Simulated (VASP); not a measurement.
# ScGa2AsP2 (P4/mmm) in VASP: single point with PBE

Aim: the single point of ScGa2AsP2 with PBE.

Program: VASP 6.6.1. These are calculated values, not measurements. Logs are shortened: lines on timing, memory, paths and dates and some standing lists are left out, and cuts for length are marked.

## 1. The cell of the first run

It takes space group P4/mmm (No. 123, tetragonal). Conventional cell: a = 4.951 Å, b = 4.951 Å, c = 5.150 Å, α = 90.00°, β = 90.00°, γ = 90.00°. Within 3.4 Å of Sc (site symmetry 4/mmm) lie 2 As at 2.58 Å. Within 3.3 Å of Ga (site symmetry mmm) lie 2 As at 2.48 Å and 4 P at 2.88 Å. P (site symmetry 4mm) has 2 P at 2.20 to 2.95 Å and 4 Ga at 2.88 Å within 3.0 Å. Within 3.3 Å of As (site symmetry 4/mmm) lie 4 Ga at 2.48 Å and 2 Sc at 2.58 Å.

The cell was generated, and may not be a known phase.

## 2. Single point, PBE

The input, INCAR:

```
PREC = Accurate ; ENCUT = 520
EDIFF = 1E-6 ; ISMEAR = 0
SIGMA = 0.1 ; LREAL = F
LASPH = T ; NELM = 60
ALGO = Normal ; ISIF = 2
LWAVE = F ; LCHARG = F
GGA = PE ; NBANDS = 35
```

The input, KPOINTS:

```
Automatic mesh
0
Gamma
  8 8 8
```

The input, POSCAR:

```
ScGa2AsP2
1.0
    4.9507253955      0.0000000000      0.0000000000
    0.0000000000      4.9507253955      0.0000000000
    0.0000000000      0.0000000000      5.1500732026
Sc Ga P As
1 2 2 1
Direct
    0.0000000000      0.0000000000      0.5000000000
    0.0000000000      0.5000000000      0.0000000000
    0.5000000000      0.0000000000      0.0000000000
    0.5000000000      0.5000000000      0.2860139789
    0.5000000000      0.5000000000      0.7139860211
    0.0000000000      0.0000000000      0.0000000000
```

Potentials or basis: VASP PAW PBE potentials, release 64 (Sc_sv, Ga_d, P, As).

Started as:

```
cat potpaw_PBE.64/Sc_sv/POTCAR potpaw_PBE.64/Ga_d/POTCAR potpaw_PBE.64/P/POTCAR potpaw_PBE.64/As/POTCAR > POTCAR
mpirun -np 1 vasp_std > vasp.out
```

OUTCAR:

```text
PREC = Accurate
   ENCUT = 520
   EDIFF = 1E-6
   ISMEAR = 0
   LREAL = F
   LASPH = T
   NELM = 60
   ISIF = 2
   GGA = PE

 ion  position               nearest neighbor table
   1  0.000  0.000  0.500-   6 2.58   6 2.58
   2  0.000  0.500  0.000-   6 2.48   6 2.48   4 2.88   5 2.88   4 2.88   5 2.88
   3  0.500  0.000  0.000-   6 2.48   6 2.48   4 2.88   4 2.88   5 2.88   5 2.88
   4  0.500  0.500  0.286-   5 2.20   3 2.88   2 2.88   3 2.88   2 2.88   5 2.95
   5  0.500  0.500  0.714-   4 2.20   3 2.88   2 2.88   3 2.88   2 2.88   4 2.95
   6  0.000  0.000  0.000-   2 2.48   3 2.48   2 2.48   3 2.48   1 2.58   1 2.58

  LATTYP: Found a simple tetragonal cell.
 ALAT       =     4.9507253955
 C/A-ratio  =     1.0402663834

  Lattice vectors:

 A1 = (   4.9507253955,   0.0000000000,   0.0000000000)
 A2 = (   0.0000000000,   4.9507253955,   0.0000000000)
 A3 = (   0.0000000000,   0.0000000000,   5.1500732026)

Analysis of symmetry for initial positions (statically):
=====================================================================
 Subroutine PRICEL returns:
 Original cell was already a primitive cell.

 Routine SETGRP: Setting up the symmetry group for a
 simple tetragonal supercell.

 Subroutine GETGRP returns: Found 16 space group operations
 (whereof 16 operations were pure point group operations)
 out of a pool of 16 trial point group operations.

The static configuration has the point symmetry D_4h.

Analysis of symmetry for dynamics (positions and initial velocities):
=====================================================================
 Subroutine PRICEL returns:
 Original cell was already a primitive cell.

 Routine SETGRP: Setting up the symmetry group for a
 simple tetragonal supercell.

 Subroutine GETGRP returns: Found 16 space group operations
 (whereof 16 operations were pure point group operations)
 out of a pool of 16 trial point group operations.

The dynamic configuration has the point symmetry D_4h.

 Subroutine INISYM returns: Found 16 space group operations
 (whereof 16 operations are pure point group operations),
 and found     1 'primitive' translations

----------------------------------------------------------------------------------------

                                     Primitive cell

  volume of cell :     126.2267

  direct lattice vectors                    reciprocal lattice vectors
     4.950725396  0.000000000  0.000000000     0.201990601  0.000000000  0.000000000
     0.000000000  4.950725396  0.000000000     0.000000000  0.201990601  0.000000000
     0.000000000  0.000000000  5.150073203     0.000000000  0.000000000  0.194171997

  length of vectors
     4.950725396  4.950725396  5.150073203     0.201990601  0.201990601  0.194171997

  position of ions in fractional coordinates (direct lattice)
     0.000000000  0.000000000  0.500000000
     0.000000000  0.500000000  0.000000000
     0.500000000  0.000000000  0.000000000
     0.500000000  0.500000000  0.286013979
     0.500000000  0.500000000  0.713986021
     0.000000000  0.000000000  0.000000000

  ion indices of the primitive-cell ions
   primitive index   ion index
                 1           1
                 2           2
                 3           3
                 4           4
                 5           5
                 6           6

----------------------------------------------------------------------------------------

 KPOINTS: Automatic mesh

Automatic generation of k-mesh.
 Grid dimensions read from file:
 generate k-points for:    8    8    8

 Generating k-lattice:

  Cartesian coordinates                     Fractional coordinates (reciprocal lattice)
     0.025248825  0.000000000  0.000000000     0.125000000  0.000000000  0.000000000
     0.000000000  0.025248825  0.000000000     0.000000000  0.125000000  0.000000000
     0.000000000  0.000000000  0.024271500     0.000000000  0.000000000  0.125000000

  Length of vectors
     0.025248825  0.025248825  0.024271500

  Shift w.r.t. Gamma in fractional coordinates (k-lattice)
     0.000000000  0.000000000  0.000000000

 Subroutine IBZKPT returns following result:
 ===========================================

 Found     75 irreducible k-points:

 Following reciprocal coordinates:
            Coordinates               Weight
  0.000000  0.000000  0.000000      1.000000
  0.125000  0.000000  0.000000      4.000000
  0.250000  0.000000  0.000000      4.000000
  0.375000  0.000000  0.000000      4.000000
  0.500000  0.000000  0.000000      2.000000
  0.125000  0.125000  0.000000      4.000000
[... 16 lines left out ...]
  0.375000  0.125000  0.125000     16.000000
  0.500000  0.125000  0.125000      8.000000
 [... further k-points ...]
   k-points           NKPTS =     75   k-points in BZ     NKDIM =     75   number of bands    NBANDS=     35
   number of dos      NEDOS =    301   number of ions     NIONS =      6
   total plane-waves  NPLWV =  64000
   dimension x,y,z NGX =    40 NGY =   40 NGZ =   40
   dimension x,y,z NGXF=    80 NGYF=   80 NGZF=   80
   ions per type =               1   2   2   1
   NGX,Y,Z   is equivalent  to a cutoff of  13.43, 13.43, 12.91 a.u.
   NGXF,Y,Z  is equivalent  to a cutoff of  26.86, 26.86, 25.82 a.u.
 SYSTEM =  unknown system
   PREC   = accura    normal or accurate (medium, high low for compatibility)
   ISTART =      0    job   : 0-new  1-cont  2-samecut
   ICHARG =      2    charge: 1-file 2-atom 10-const
   ISPIN  =      1    spin polarized calculation?
   LNONCOLLINEAR =      F non collinear calculations
   LSORBIT =      F    spin-orbit coupling
   LASPH  =      T    aspherical Exc in radial PAW
   ENCUT  =  520.0 eV  38.22 Ry    6.18 a.u.   9.21  9.21  9.58*2*pi/ulx,y,z
   NELM   =     60;   NELMIN=  2; NELMDL= -5     # of ELM steps
   EDIFF  = 0.1E-05   stopping-criterion for ELM
   LREAL  =      F    real-space projection
   EDIFFG = 0.1E-04   stopping-criterion for IOM
   NSW    =      0    number of steps for IOM
   IBRION =     -1    ionic relax: 0-MD 1-quasi-New 2-CG
   NFREE  =      0    steps in history (QN), initial steepest desc. (CG)
   ISIF   =      2    stress and relaxation
   ISYM   =      2    0-nonsym 1-usesym 2-fastsym
   POTIM  = 0.5000    time-step for ionic-motion
   TEBEG  =    0.0;   TEEND  =   0.0 temperature during run
   PSTRESS=    0.0 pullay stress
   NELECT =      52.0000    total number of electrons
   NUPDOWN=      -1.0000    fix difference up-down
   EMIN   =  10.00;   EMAX   =-10.00  energy-range for DOS
   EFERMI =   0.00;   METHOD = LEGACY
   ISMEAR =     0;   SIGMA  =   0.10  broadening in eV -4-tet -1-fermi 0-gaus
   EFERMI_NEDOS =   21; number of points for ismear=-14 and -15
   IALGO  =     38    algorithm
   IMIX   =      4    mixing-type and parameters
     AMIX     =   0.40;   BMIX     =  1.00
     AMIX_MAG =   1.60;   BMIX_MAG =  1.00
  volume/ion in A,a.u.               =      21.04       141.97
  Fermi-wavevector in a.u.,A,eV,Ry     =   1.218126  2.301925 20.188749  1.483831
  Thomas-Fermi vector in A             =   2.353423
   LORBIT       =      0    0 simple, 1 ext, 2 COOP (PROOUT), +10 PAW based schemes
   GGA     = PE    functional components
   LHFCALC =     F    Hartree Fock is set to
   AEXX    =    0.0000 exact exchange contribution
   IVDW    =     0    specifies the selected vdW correction
   LEPSILON=     F    determine dielectric tensor
   LRPA    =     F    only Hartree local field effects (RPA)
 non-spin polarized calculation
 Gauss-broadening in eV      SIGMA  =   0.10
  energy-cutoff  :      520.00
  volume of cell :      126.23
 maximum number of plane-waves:      3432
 NGX is ok and might be reduce to    40

 number of electron      51.9999988 magnetization

 Free energy of the ion-electron system (eV)
  ---------------------------------------------------
  ext. energy  EPLUGINS =         0.00000000
  ---------------------------------------------------
  free energy    TOTEN  =       -27.05757531 eV

  energy without entropy =      -27.04518086  energy(sigma->0) =      -27.05137809

 E-fermi :   5.3359     XC(G=0): -10.0119

 val. band max:        5.3328221973   @ k =   0.3750   0.0000   0.5000
 cond. band min:       5.3463515496   @ k =   0.1250   0.0000   0.2500
 fundamental gap:      0.0135293523
 Fermi energy:         5.3358759421

 k-point     1 :       0.0000    0.0000    0.0000
  band No.  band energies     occupation
      1     -45.6218      2.00000
      2     -24.3177      2.00000
      3     -24.3177      2.00000
      4     -24.1021      2.00000
      5     -10.0407      2.00000
      6      -9.7356      2.00000
[... 27 lines left out ...]
     34       7.4827      0.00000
     35       8.3350      0.00000

 k-point     2 :       0.1250    0.0000    0.0000
  band No.  band energies     occupation
      1     -45.6218      2.00000
      2     -24.3179      2.00000
      3     -24.3177      2.00000
      4     -24.1020      2.00000
      5     -10.0225      2.00000
      6      -9.7320      2.00000
[... 27 lines left out ...]
     34       7.7542      0.00000
     35       8.1178      0.00000

 k-point     3 :       0.2500    0.0000    0.0000
  band No.  band energies     occupation
      1     -45.6218      2.00000
      2     -24.3185      2.00000
      3     -24.3176      2.00000
      4     -24.1020      2.00000
      5      -9.9746      2.00000
      6      -9.7351      2.00000
[... 27 lines left out ...]
     34       7.9029      0.00000
     35       8.3579      0.00000
[... 723 lines left out ...]
 k-point    23 :       0.3750    0.1250    0.1250
  band No.  band energies     occupation
      1     -45.6218      2.00000
      2     -24.3189      2.00000
      3     -24.3178      2.00000
      4     -24.1024      2.00000
      5      -9.8998      2.00000
      6      -9.7655      2.00000
[... 27 lines left out ...]
     34       8.3688      0.00000
     35       8.9417      0.00000

 k-point    24 :       0.5000    0.1250    0.1250
  band No.  band energies     occupation
      1     -45.6218      2.00000
      2     -24.3191      2.00000
      3     -24.3177      2.00000
      4     -24.1024      2.00000
      5      -9.8658      2.00000
      6      -9.7873      2.00000
[... 27 lines left out ...]
     34       8.3908      0.00000
     35       8.5143      0.00000

 [... further k-points ...]

------------------------ aborting loop because EDIFF is reached ----------------------------------------

  FORCE on cell =-STRESS in cart. coord.  units (eV):
  Direction    XX          YY          ZZ          XY          YZ          ZX
  --------------------------------------------------------------------------------------
  -------------------------------------------------------------------------------------
  Total        0.0852950      0.0852950      0.0530748      0.0000000      0.0000000      0.0000000
  in kB        1.0826373      1.0826373      0.6736709      0.0000000      0.0000000      0.0000000
  external PRESSURE =       0.9463152 kB  Pullay stress =       0.0000000 kB

 VOLUME and BASIS-vectors are now :
 -----------------------------------------------------------------------------
  energy-cutoff  :      520.00
  volume of cell :      126.23
      direct lattice vectors                 reciprocal lattice vectors
     4.950725396  0.000000000  0.000000000     0.201990601  0.000000000  0.000000000
     0.000000000  4.950725396  0.000000000     0.000000000  0.201990601  0.000000000
     0.000000000  0.000000000  5.150073203     0.000000000  0.000000000  0.194171997

 POSITION                                       TOTAL-FORCE (eV/Angst)
 -----------------------------------------------------------------------------------
      0.00000      0.00000      2.57504         0.000000      0.000000     -0.000000
      0.00000      2.47536      0.00000         0.000000      0.000000     -0.000000
      2.47536      0.00000      0.00000         0.000000      0.000000     -0.000000
      2.47536      2.47536      1.47299         0.000000     -0.000000      0.037894
      2.47536      2.47536      3.67708         0.000000      0.000000     -0.037894
      0.00000      0.00000      0.00000         0.000000      0.000000     -0.000000
 -----------------------------------------------------------------------------------
    total drift:                               -0.000000      0.000000     -0.000000

  FREE ENERGIE OF THE ION-ELECTRON SYSTEM (eV)
  ---------------------------------------------------
  free  energy   TOTEN  =       -27.0575753066 eV

  energy  without entropy=      -27.0451808637  energy(sigma->0) =      -27.05137809
```

It took 3.3 min on 1 thread of AMD EPYC 9R45 (Zen 5), shared host; peak memory 0.45 GiB.

Results:

```yaml
Free_energy: -27.0576 eV
Pressure: 0.1 GPa
Largest_force: 0.038 eV/Å
Band_gap_on_the_k_mesh: zero (bands 26 and 27 overlap by 1.88 eV)
```

Forces on the atoms (eV/Å):
```
Sc   0.000  0.000  0.000
Ga   0.000  0.000  0.000
Ga   0.000  0.000  0.000
P    0.000  0.000  0.038
P    0.000  0.000 -0.038
As   0.000  0.000  0.000
```

Levels at points of the mesh, in eV from the Fermi level:
```tsv
k point	band 24	band 25	band 26	band 27	band 28	band 29
(0.00, 0.00, 0.00)	-2.33	-1.58	-0.58	-0.58	0.47	0.65
(0.50, 0.00, 0.00)	-1.19	-0.31	0.10	0.22	0.24	0.56
(0.50, 0.50, 0.00)	-1.87	-1.87	0.33	0.61	0.71	1.39
(0.00, 0.00, 0.50)	-1.53	-1.39	-1.16	-1.16	-0.87	-0.24
(0.50, 0.00, 0.50)	-2.68	-1.92	0.24	0.58	0.67	1.39
(0.50, 0.50, 0.50)	0.21	0.21	0.66	0.74	0.87	0.91
```
